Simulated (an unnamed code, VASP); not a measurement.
**MoSeS: VASP beside the unnamed code**

Contents of INCAR:

```
PREC     = Accurate       # precision mode
ENCUT    = 400            # plane-wave cutoff, eV
EDIFF    = 1E-6           # SCF threshold, eV
ISMEAR   = 0              # smearing method
SIGMA    = 0.04           # smearing width, eV
LREAL    = False          # projectors in reciprocal space
LASPH    = True           # aspherical terms in the spheres
NELM     = 120            # most SCF steps
ALGO     = Normal         # electronic algorithm
ISIF     = 2              # what is computed and relaxed
LWAVE    = False          # write WAVECAR
LCHARG   = True           # write CHGCAR
LDIPOL   = True         
IDIPOL   = 3            
DIPOL    = 0.5 0.5 0.617
GGA      = PS             # functional
IVDW     = 12             # dispersion correction
LELF     = True           # ELF
LVHAR    = True         
LVACPOTAV= True         
NBANDS   = 20             # bands
GGA_COMPAT= False        
NELMDL   = -8
```

File KPOINTS:

```
Automatic mesh
0
Gamma
  12 12 1
```

POSCAR

```
MoSeS
1.0
    3.1756121863      0.0000000000      0.0000000000
   -1.5878060932      2.7501608259      0.0000000000
    0.0000000000      0.0000000000     24.5200000000
S Mo Se
1 1 1
Direct
    0.0000000000      0.0000000000      0.5519758549
    0.3333333333      0.6666666667      0.6141423625
    0.0000000000      0.0000000000      0.6836590819
```

Input for the unnamed code:

```yaml
crystal:
  lattice:
    - [3.1756121863, 0.0, 0.0]
    - [-1.5878060932, 2.7501608259, 0.0]
    - [0.0, 0.0, 24.52]
  atoms:
    - { symbol: S, position: [0.0, 0.0, 0.5519758549] }
    - { symbol: Mo, position: [0.3333333333, 0.6666666667, 0.6141423625] }
    - { symbol: Se, position: [0.0, 0.0, 0.6836590819] }
basis:
  ecutwfc: 420
kpoints:
  mp_grid: { grid: [12, 12, 1] }
hamiltonian:
  xc: pbesol
  dispersion: d3bj
  pseudopotentials: { kind: paw, paw: { folder: soft_1 } }
scf:
  occupations: { method: gaussian, width: 0.04 }
  n_extra_bands: 7
  max_iter: 160
output:
  forces: true
  eigenvalues: true
  write_density: true
  write_potential: true
  elf: true
  volumetric_format: npy
efield:
  axis: 3
  dipole_correction: true
```

Alike in both runs: task single point; functional PBEsol; dispersion D3(BJ); k mesh 12 × 12 × 1; occupations gaussian, width 0.04 eV; no spin polarisation.

```csv
,VASP,unnamed code
version,VASP 6.6.1,unnamed code
potentials or method,"VASP PAW PBE potentials, release 64 (S, Mo_sv, Se), cutoff 400 eV","scalar-relativistic, plane waves, PAW"
valence electrons in the cell,26,36
```

The unnamed code gave:

```
gap on the k mesh at the Fermi level (eV) : 1.73
least direct gap on the mesh (eV)         : 1.79
rms of the force components (eV/Å)        : 0.055
```

What did VASP give for the same quantities?

gap on the k mesh at the Fermi level (eV): 1.73; least direct gap on the mesh (eV): 1.80; rms of the force components (eV/Å): 0.051.

VASP's potentials were made for PBE, not for PBEsol, and the unnamed code warns of the same on its side. Atom by atom the forces differ by 0.023 eV/Å (rms over components). VASP's potentials hold 26 valence electrons a cell and the unnamed code's 36, so a difference there can come from the potentials and not from the codes.

Time and hardware:

- unnamed code: 4.2 s of wall time on 2 threads of an Intel Xeon 6975P-C (Granite Rapids), started by `dft run input.yaml --threads 2 --pin off --max-ram 5120MiB --backend cpu --events-out ev --progress --plain --runs-dir out`.

Each run was timed once on a shared host, so it is rough. A time includes anything else that the run computed. The unnamed code was a development build. These times show the scale of the cost.
